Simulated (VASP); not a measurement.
# HfSi2B4 (P6/mmm) in VASP: further runs

Runs on HfSi2B4. Level: PBE. Tasks: single point, relaxation of cell and atoms.

All numbers are computed with VASP 6.6.1; they aren't measurements. Logs are shortened: lines on timing, memory, paths and dates and some standing lists are left out, and cuts for length are marked.

## (1) The cell of the first run

Symmetry: P6/mmm, No. 191, hexagonal system. Conventional cell: a = 4.555 Å, b = 4.555 Å, c = 8.840 Å, α = 90.00°, β = 90.00°, γ = 120.00°. Hf (site symmetry 6/mmm) has 6 B at 2.28 Å and 2 Si at 2.56 Å within 3.0 Å. Within 2.6 Å of Si (site symmetry 6mm) lie 1 B at 1.86 Å and 1 Hf at 2.56 Å. Within 3.0 Å of B (site symmetry mmm) lie 4 B at 2.28 Å and 2 Hf at 2.28 Å. Within 2.5 Å of B (site symmetry 6/mmm) lie 2 Si at 1.86 Å.

The cell was generated, and may not be a known phase.

## (2) Single point, PBE

INCAR

```
SYSTEM = HfSi2B4
PREC     = Accurate       ! precision mode
ENCUT    = 500            ! plane-wave cutoff, eV
EDIFF    = 1E-6           ! SCF threshold, eV
ISMEAR   = 0              ! smearing method
SIGMA    = 0.2            ! smearing width, eV
LREAL    = .FALSE.        ! projectors in reciprocal space
LASPH    = .TRUE.         ! aspherical terms in the spheres
NELM     = 120            ! most SCF steps
ALGO     = Normal         ! electronic algorithm
ISIF     = 2              ! what is computed and relaxed
LWAVE    = .FALSE.        ! write WAVECAR
LCHARG   = .FALSE.        ! write CHGCAR
GGA      = PE             ! functional
NBANDS   = 24             ! bands
GGA_COMPAT= .FALSE.
```

KPOINTS

```
regular mesh
0
G
  5 5 3
  0 0 0
```

POSCAR

```
HfSi2B4
1.0
    4.5554222560      0.0000000033      0.0000000000
   -2.2777111308      3.9451113970      0.0000000000
    0.0000000000      0.0000000000      8.8401600079
Hf Si B
1 2 4
Direct
    0.0000000000      0.0000000000      0.0000000000
    0.0000000000      0.0000000000      0.7108395938
    0.0000000000      0.0000000000      0.2891604062
    0.5000000000      0.0000000000      0.0000000000
    0.0000000000      0.5000000000      0.0000000000
    0.5000000000      0.5000000000      0.0000000000
    0.0000000000      0.0000000000      0.5000000000
```

Potentials or basis: VASP PAW PBE potentials, release 64 (Hf_pv, Si, B).

Run with:

```sh
cat potpaw_PBE.64/Hf_pv/POTCAR potpaw_PBE.64/Si/POTCAR potpaw_PBE.64/B/POTCAR > POTCAR
mpirun -np 1 vasp_std > vasp.out
```

OUTCAR:

```text
SYSTEM = HfSi2B4
   PREC = Accurate
   ENCUT = 500
   EDIFF = 1E-6
   ISMEAR = 0
   LREAL = .FALSE.
   LASPH = .TRUE.
   NELM = 120
   ISIF = 2
   GGA = PE

 ion  position               nearest neighbor table
   1  0.000  0.000  0.000-   5 2.28   5 2.28   4 2.28   4 2.28   6 2.28   6 2.28   2 2.56   3 2.56

   2  0.000  0.000  0.711-   7 1.86   1 2.56
   3  0.000  0.000  0.289-   7 1.86   1 2.56
   4  0.500  0.000  0.000-   1 2.28   1 2.28
   5  0.000  0.500  0.000-   1 2.28   1 2.28
   6  0.500  0.500  0.000-   1 2.28   1 2.28
   7  0.000  0.000  0.500-   2 1.86   3 1.86

  LATTYP: Found a hexagonal cell.
 ALAT       =     4.5554222560
 C/A-ratio  =     1.9405797116

  Lattice vectors:

 A1 = (   4.5554222560,   0.0000000033,   0.0000000000)
 A2 = (  -2.2777111308,   3.9451113970,   0.0000000000)
 A3 = (   0.0000000000,   0.0000000000,   8.8401600079)

Analysis of symmetry for initial positions (statically):
=====================================================================
 Subroutine PRICEL returns:
 Original cell was already a primitive cell.

 Routine SETGRP: Setting up the symmetry group for a
 hexagonal supercell.

 Subroutine GETGRP returns: Found 24 space group operations
 (whereof 24 operations were pure point group operations)
 out of a pool of 24 trial point group operations.

The static configuration has the point symmetry D_6h.

Analysis of symmetry for dynamics (positions and initial velocities):
=====================================================================
 Subroutine PRICEL returns:
 Original cell was already a primitive cell.

 Routine SETGRP: Setting up the symmetry group for a
 hexagonal supercell.

 Subroutine GETGRP returns: Found 24 space group operations
 (whereof 24 operations were pure point group operations)
 out of a pool of 24 trial point group operations.

The dynamic configuration has the point symmetry D_6h.

 Subroutine INISYM returns: Found 24 space group operations
 (whereof 24 operations are pure point group operations),
 and found     1 'primitive' translations

----------------------------------------------------------------------------------------

                                     Primitive cell

  volume of cell :     158.8722

  direct lattice vectors                    reciprocal lattice vectors
     4.555422256  0.000000003  0.000000000     0.219518618  0.126739134  0.000000000
    -2.277711131  3.945111397  0.000000000    -0.000000000  0.253478267  0.000000000
     0.000000000  0.000000000  8.840160008     0.000000000  0.000000000  0.113120124

  length of vectors
     4.555422256  4.555422256  8.840160008     0.253478267  0.253478267  0.113120124

  position of ions in fractional coordinates (direct lattice)
     0.000000000  0.000000000  0.000000000
     0.000000000  0.000000000  0.710839594
     0.000000000  0.000000000  0.289160406
     0.500000000  0.000000000  0.000000000
     0.000000000  0.500000000  0.000000000
     0.500000000  0.500000000  0.000000000
     0.000000000  0.000000000  0.500000000

  ion indices of the primitive-cell ions
   primitive index   ion index
                 1           1
                 2           2
                 3           3
                 4           4
                 5           5
                 6           6
                 7           7

----------------------------------------------------------------------------------------

 KPOINTS: regular mesh

Automatic generation of k-mesh.
 Grid dimensions read from file:
 generate k-points for:    5    5    3

 Generating k-lattice:

  Cartesian coordinates                     Fractional coordinates (reciprocal lattice)
     0.043903724  0.025347827  0.000000000     0.200000000  0.000000000  0.000000000
    -0.000000000  0.050695653  0.000000000     0.000000000  0.200000000  0.000000000
     0.000000000  0.000000000  0.037706708     0.000000000  0.000000000  0.333333333

  Length of vectors
     0.050695653  0.050695653  0.037706708

  Shift w.r.t. Gamma in fractional coordinates (k-lattice)
     0.000000000  0.000000000  0.000000000

 Subroutine IBZKPT returns following result:
 ===========================================

 Found     10 irreducible k-points:

 Following reciprocal coordinates:
            Coordinates               Weight
  0.000000  0.000000  0.000000      1.000000
  0.200000  0.000000  0.000000      6.000000
  0.400000  0.000000  0.000000      6.000000
  0.200000  0.200000  0.000000      6.000000
  0.400000  0.200000  0.000000      6.000000
  0.000000  0.000000  0.333333      2.000000
  0.200000  0.000000  0.333333     12.000000
  0.400000  0.000000  0.333333     12.000000
  0.200000  0.200000  0.333333     12.000000
  0.400000  0.200000  0.333333     12.000000
   k-points           NKPTS =     10   k-points in BZ     NKDIM =     10   number of bands    NBANDS=     24
   number of dos      NEDOS =    301   number of ions     NIONS =      7
   total plane-waves  NPLWV =  82944
[... 26 lines left out ...]
   IALGO  =     38    algorithm
   IMIX   =      4    mixing-type and parameters
     AMIX     =   0.40;   BMIX     =  1.00
     AMIX_MAG =   1.60;   BMIX_MAG =  1.00
  volume/ion in A,a.u.               =      22.70       153.16
  Fermi-wavevector in a.u.,A,eV,Ry     =   0.939217  1.774863 12.002086  0.882128
  Thomas-Fermi vector in A             =   2.066507
   LORBIT       =      0    0 simple, 1 ext, 2 COOP (PROOUT), +10 PAW based schemes
   GGA     = PE    functional components
   LHFCALC =     F    Hartree Fock is set to
   AEXX    =    0.0000 exact exchange contribution
   IVDW    =     0    specifies the selected vdW correction
   LEPSILON=     F    determine dielectric tensor
   LRPA    =     F    only Hartree local field effects (RPA)
 non-spin polarized calculation
 Gauss-broadening in eV      SIGMA  =   0.20
  energy-cutoff  :      500.00
  volume of cell :      158.87
 maximum number of plane-waves:      4046
 NGX is ok and might be reduce to    36

 number of electron      30.0000000 magnetization

 Free energy of the ion-electron system (eV)
  ---------------------------------------------------
  ext. energy  EPLUGINS =         0.00000000
  ---------------------------------------------------
  free energy    TOTEN  =       -37.23771904 eV

  energy without entropy =      -37.17188350  energy(sigma->0) =      -37.20480127

 E-fermi :   0.6983     XC(G=0):  -8.0147

 val. band max:        0.5769818471   @ k =   0.2000   0.0000   0.3333
 cond. band min:       0.7172549995   @ k =   0.4000   0.0000   0.0000
 fundamental gap:      0.1402731523
 Fermi energy:         0.6982608557

 k-point     1 :       0.0000    0.0000    0.0000
  band No.  band energies     occupation
      1     -27.8507      2.00000
      2     -27.5984      2.00000
      3     -27.5984      2.00000
      4      -8.7117      2.00000
      5      -7.5167      2.00000
      6      -6.2492      2.00000
[... 16 lines left out ...]
     23       5.1991      0.00000
     24       5.7109      0.00000

 k-point     2 :       0.2000    0.0000    0.0000
  band No.  band energies     occupation
      1     -27.8497      2.00000
      2     -27.6014      2.00000
      3     -27.5983      2.00000
      4      -8.3514      2.00000
      5      -7.3924      2.00000
      6      -6.1410      2.00000
[... 16 lines left out ...]
     23       5.5877      0.00000
     24       5.5897      0.00000

 k-point     3 :       0.4000    0.0000    0.0000
  band No.  band energies     occupation
      1     -27.8482      2.00000
      2     -27.6062      2.00000
      3     -27.5983      2.00000
      4      -7.6776      2.00000
      5      -6.8425      2.00000
      6      -5.9456      2.00000
[... 16 lines left out ...]
     23       5.2336      0.00000
     24       5.6912      0.00000
[... 136 lines left out ...]
 k-point     9 :       0.2000    0.2000    0.3333
  band No.  band energies     occupation
      1     -27.8485      2.00000
      2     -27.6043      2.00000
      3     -27.5994      2.00000
      4      -7.6573      2.00000
      5      -7.2937      2.00000
      6      -5.9889      2.00000
[... 16 lines left out ...]
     23       5.5553      0.00000
     24       5.9823      0.00000

 k-point    10 :       0.4000    0.2000    0.3333
  band No.  band energies     occupation
      1     -27.8477      2.00000
      2     -27.6055      2.00000
      3     -27.6006      2.00000
      4      -7.4285      2.00000
      5      -6.4254      2.00000
      6      -6.1021      2.00000
[... 16 lines left out ...]
     23       5.9292      0.00000
     24       6.0649      0.00000

------------------------ aborting loop because EDIFF is reached ----------------------------------------

  FORCE on cell =-STRESS in cart. coord.  units (eV):
  Direction    XX          YY          ZZ          XY          YZ          ZX
  --------------------------------------------------------------------------------------
  -------------------------------------------------------------------------------------
  Total        0.5557076      0.5557076      0.5769140      0.0000000      0.0000000     -0.0000000
  in kB        5.6041383      5.6041383      5.8179990      0.0000000      0.0000000     -0.0000000
  external PRESSURE =       5.6754252 kB  Pullay stress =       0.0000000 kB

 VOLUME and BASIS-vectors are now :
 -----------------------------------------------------------------------------
  energy-cutoff  :      500.00
  volume of cell :      158.87
      direct lattice vectors                 reciprocal lattice vectors
     4.555422256  0.000000003  0.000000000     0.219518618  0.126739134  0.000000000
    -2.277711131  3.945111397  0.000000000    -0.000000000  0.253478267  0.000000000
     0.000000000  0.000000000  8.840160008     0.000000000  0.000000000  0.113120124

 POSITION                                       TOTAL-FORCE (eV/Angst)
 -----------------------------------------------------------------------------------
      0.00000      0.00000      0.00000        -0.000000     -0.000000      0.000000
      0.00000      0.00000      6.28394        -0.000000     -0.000000     -0.087291
      0.00000      0.00000      2.55622         0.000000      0.000000      0.087291
      2.27771      0.00000      0.00000        -0.000000     -0.000000      0.000000
     -1.13886      1.97256      0.00000        -0.000000     -0.000000      0.000000
      1.13886      1.97256      0.00000        -0.000000     -0.000000      0.000000
      0.00000      0.00000      4.42008        -0.000000     -0.000000      0.000000
 -----------------------------------------------------------------------------------
    total drift:                               -0.000000     -0.000000     -0.000000

  FREE ENERGIE OF THE ION-ELECTRON SYSTEM (eV)
  ---------------------------------------------------
  free  energy   TOTEN  =       -37.2377190439 eV

  energy  without entropy=      -37.1718834969  energy(sigma->0) =      -37.20480127
```

Wall time 62 s (1 thread of Intel Xeon 8481C, shared host); peak memory 0.27 GiB.

What came out:

```yaml
Free_energy: -37.2377 eV
Pressure: 0.6 GPa
Largest_force: 0.087 eV/Å
Band_gap_on_the_k_mesh: zero (bands 15 and 16 overlap by 0.86 eV)
```

Forces in eV/Å, atoms in the order of the input:
```
Hf   0.000  0.000  0.000
Si   0.000  0.000 -0.087
Si   0.000  0.000  0.087
B    0.000  0.000  0.000
B    0.000  0.000  0.000
B    0.000  0.000  0.000
B    0.000  0.000  0.000
```

Caveat: spin-orbit coupling is left out, which moves the levels of the heavy elements.

## (3) Relaxation of cell and atoms, PBE

This run uses another cell than the first one, of 13.32 Å³/atom.

INCAR

```
SYSTEM = HfSi2B4
ALGO = Normal
EDIFF = 1E-7
EDIFFG = -0.08
ENCUT = 500
GGA = PE
GGA_COMPAT = .FALSE.
IBRION = 2
ISIF = 3
ISMEAR = 0
LASPH = .TRUE.
LCHARG = .FALSE.
LREAL = .FALSE.
LWAVE = .FALSE.
NELM = 120
NELMIN = 4
NSW = 36
PREC = Accurate
SIGMA = 0.2
```

KPOINTS

```
k-points
0
G
  5 5 3
  0 0 0
```

POSCAR

```
HfSi2B4
1.0
    4.1767076900      0.0000000000      0.0000000000
   -2.0883538400      3.6171349600      0.0000000000
    0.0000000000      0.0000000000      6.1695794800
Hf Si B
1 2 4
Direct
    0.0000000000      0.0000000000      0.0000000000
    0.0000000000      0.0000000000      0.7129322400
    0.0000000000      0.0000000000      0.2870677600
    0.5000000000      0.0000000000      0.5000000000
    0.0000000000      0.5000000000      0.5000000000
    0.5000000000      0.5000000000      0.5000000000
    0.0000000000      0.0000000000      0.5000000000
```

Potentials or basis: VASP PAW PBE potentials, release 64 (Hf_pv, Si, B).

Run with:

```sh
cat potpaw_PBE.64/Hf_pv/POTCAR potpaw_PBE.64/Si/POTCAR potpaw_PBE.64/B/POTCAR > POTCAR
mpirun -np 1 vasp_std > vasp.out
```

Run time: 8.8 min. Hardware: 1 thread of Intel Xeon 8481C, shared host; peak memory 0.22 GiB.

Results (log left out):

```
Free energy                           : -40.2895 eV
Relaxed volume                        : 14.39 Å³/atom
Relaxed cell                          : a = 3.364 Å, b = 3.364 Å, c = 10.279 Å, α = 90.00°, β = 90.00°, γ = 120.00°
Space group after relaxing (to 0.1 Å) : P6/mmm (No. 191)
Energy gained by relaxing             : 4837.4 meV/atom
Ionic steps                           : 23
Pressure after relaxing               : 0.2 GPa
Largest force after relaxing          : 0.033 eV/Å
Band gap on the k mesh                : zero (bands 15 and 16 overlap by 2.43 eV)
```

Forces on the atoms (eV/Å):
```
Hf   0.000  0.000  0.000
Si   0.000  0.000 -0.033
Si   0.000  0.000  0.033
B    0.000  0.000  0.000
B    0.000  0.000  0.000
B    0.000  0.000  0.000
B    0.000  0.000  0.000
```

Stress tensor (GPa, compression positive):
```
 0.64  0.00  0.00
 0.00  0.64  0.00
 0.00  0.00 -0.65
```

Step by step:
| step | energy change (eV) | largest force (eV/Å) | pressure (GPa) | volume (Å³) |
| --- | --- | --- | --- | --- |
| 1 | 0.0000 | 16.9868 | 91.86 | 93.21 |
| 2 | -24.8370 | 5.9592 | -11.20 | 180.41 |
| 3 | -24.9367 | 6.1260 | -10.81 | 179.06 |
| 4 | -25.0250 | 6.3043 | -10.39 | 177.63 |
| 5 | -28.7736 | 0.5836 | -10.06 | 142.86 |
| 6 | -29.0870 | 1.2063 | -13.00 | 150.16 |
| 7 | -30.6415 | 3.4634 | 17.28 | 107.05 |
| 8 | -30.9189 | 2.7328 | 5.66 | 117.90 |
| 9 | -32.2918 | 3.2073 | 1.99 | 116.19 |
| 10 | -32.4127 | 3.4102 | 0.93 | 115.19 |
| 11 | -33.2717 | 0.6719 | -6.06 | 115.80 |
| 12 | -33.3164 | 0.2786 | -7.26 | 115.94 |
| 13 | -33.2989 | 0.3040 | -9.25 | 116.21 |
| 14 | -33.3244 | 0.0190 | -8.11 | 116.04 |
| 15 | -33.7002 | 0.0209 | -0.17 | 103.94 |
| 16 | -33.7024 | 0.0329 | 0.59 | 103.11 |
| 17 | -33.8143 | 0.2919 | 1.95 | 100.38 |
| 18 | -33.8200 | 0.3913 | 2.53 | 99.57 |
| 19 | -33.8476 | 0.2336 | -0.97 | 102.15 |
| 20 | -33.8481 | 0.2492 | -0.57 | 101.84 |
| 21 | -33.8549 | 0.1162 | -0.47 | 101.61 |
| 22 | -33.8570 | 0.0020 | -0.36 | 101.40 |
| 23 | -33.8617 | 0.0332 | 0.21 | 100.72 |

Final structure:
```yaml
crystal:
  lattice:
    - [3.36372, 0.00000, 0.00000]
    - [-1.68186, 2.91307, 0.00000]
    - [0.00000, 0.00000, 10.27874]
  atoms:
    - { symbol: Hf, position: [0.00000, 0.00000, 0.00000] }
    - { symbol: Si, position: [0.00000, 0.00000, 0.74853] }
    - { symbol: Si, position: [0.00000, 0.00000, 0.25147] }
    - { symbol: B, position: [0.50000, 0.00000, 0.50000] }
    - { symbol: B, position: [0.00000, 0.50000, 0.50000] }
    - { symbol: B, position: [0.50000, 0.50000, 0.50000] }
    - { symbol: B, position: [0.00000, 0.00000, 0.50000] }
```

Levels at points of the mesh, in eV from the Fermi level:
| k point | band 12 | band 13 | band 14 | band 15 | band 16 | band 17 | band 18 | band 19 |
| --- | --- | --- | --- | --- | --- | --- | --- | --- |
| (0.00, 0.00, 0.00) | -1.70 | 0.52 | 1.04 | 1.43 | 1.43 | 1.65 | 1.65 | 2.61 |

Caveat: a cell axis changed by over 15 % at a fixed basis, so the end point is rough; spin-orbit coupling is left out, which moves the levels of the heavy elements; the relaxation stopped at a loose force limit of 0.08 eV/Å, so its end isn't a converged minimum.

## (4) Single point, PBE

This run uses another cell than the first one, of 11.12 Å³/atom.

INCAR

```
SYSTEM = HfSi2B4
ALGO = Normal
EDIFF = 1E-6
ENCUT = 500
GGA = PE
GGA_COMPAT = .False.
ISIF = 2
ISMEAR = 0
LASPH = .True.
LCHARG = .False.
LREAL = .False.
LWAVE = .False.
NBANDS = 24
NELM = 120
PREC = Accurate
SIGMA = 0.2
```

KPOINTS

```
k-points
0
Gamma
  12 12 2
  0 0 0
```

POSCAR

```
HfSi2B4
1.0
    3.0409570302      0.0000000000      0.0000000000
   -1.5204785151      2.6335460400      0.0000000000
    0.0000000000      0.0000000000      9.7177788388
Hf Si B
1 2 4
Direct
    0.0000000000      0.0000000000      0.0000000000
    0.0000000000      0.0000000000      0.6327102996
    0.0000000000      0.0000000000      0.3672897004
    0.6666666667      0.3333333333      0.1861915509
    0.3333333333      0.6666666667      0.1861915509
    0.3333333333      0.6666666667      0.8138084491
    0.6666666667      0.3333333333      0.8138084491
```

Run with:

```sh
cat potpaw_PBE.64/Hf_pv/POTCAR potpaw_PBE.64/Si/POTCAR potpaw_PBE.64/B/POTCAR > POTCAR
mpirun -np 1 vasp_std > vasp.out
```

It used 86 s of CPU time on 1 thread of Intel(R) Xeon(R) Processor (Emerald Rapids), with other jobs on the host.

It converged, with:

```
Free energy            : -47.3723 eV
Pressure               : -0.2 GPa
Largest force          : 0.027 eV/Å
Band gap on the k mesh : zero (bands 15 and 16 overlap by 3.10 eV)
```

Forces on the atoms (eV/Å):
```
Hf   0.000  0.000  0.000
Si   0.000  0.000 -0.027
Si   0.000  0.000  0.027
B    0.000  0.000 -0.023
B    0.000  0.000 -0.023
B    0.000  0.000  0.023
B    0.000  0.000  0.023
```

Stress tensor (GPa, compression positive):
```
-0.06  0.00  0.00
 0.00 -0.06  0.00
 0.00  0.00 -0.47
```

Levels at points of the mesh, in eV from the Fermi level:
| k point | band 11 | band 12 | band 13 | band 14 | band 15 | band 16 | band 17 | band 18 | band 19 | band 20 |
| --- | --- | --- | --- | --- | --- | --- | --- | --- | --- | --- |
| (0.00, 0.00, 0.00) | -1.67 | -1.44 | -0.78 | -0.78 | 1.92 | 1.92 | 2.80 | 2.80 | 3.96 | 3.96 |
| (0.50, 0.00, 0.00) | -4.25 | -3.75 | -3.57 | -3.39 | -0.63 | 0.33 | 1.59 | 2.65 | 2.83 | 2.95 |
| (0.00, 0.00, 0.50) | -1.77 | -0.79 | -0.79 | 0.27 | 1.90 | 1.90 | 2.80 | 2.80 | 4.16 | 4.21 |
| (0.50, 0.00, 0.50) | -4.26 | -4.25 | -3.56 | -1.99 | -1.10 | -0.36 | 1.90 | 2.09 | 2.56 | 2.67 |

Caveat: spin-orbit coupling is left out, which moves the levels of the heavy elements.

## (5) The runs side by side

| task | cell | k mesh | gap on the mesh (eV) | pressure (GPa) | largest force (eV/Å) |
| --- | --- | --- | --- | --- | --- |
| single point | a = 4.555, b = 4.555, c = 8.840 Å, angles 90.0, 90.0, 120.0°, 7 atoms, atomic positions A | 5 × 5 × 3 | none | 0.6 | 0.09 |
| relaxation of cell and atoms | relaxed from a = 4.177, b = 4.177, c = 6.170 Å, angles 90.0, 90.0, 120.0°, 7 atoms, atomic positions B | 5 × 5 × 3 | none | 0.2 | 0.03 |
| single point | a = 3.041, b = 3.041, c = 9.718 Å, angles 90.0, 90.0, 120.0°, 7 atoms, atomic positions C | 12 × 12 × 2 | none | -0.2 | 0.03 |

Alike in all rows: level PBE; potentials or basis VASP PAW PBE potentials, release 64 (Hf_pv, Si, B); no spin polarisation; cutoff (eV) 500; smearing gaussian 0.2 eV.

Caveats: spin-orbit coupling is left out, which moves the levels of the heavy elements; a cell axis changed by over 15 % at a fixed basis, so the end point is rough (at least some runs); the relaxation stopped at a loose force limit of 0.08 eV/Å, so its end isn't a converged minimum (at least some runs).

Absolute energies hang on the potentials; compare differences alone.

The gap in the log of VASP goes by the Fermi energy; the results here count the filled bands.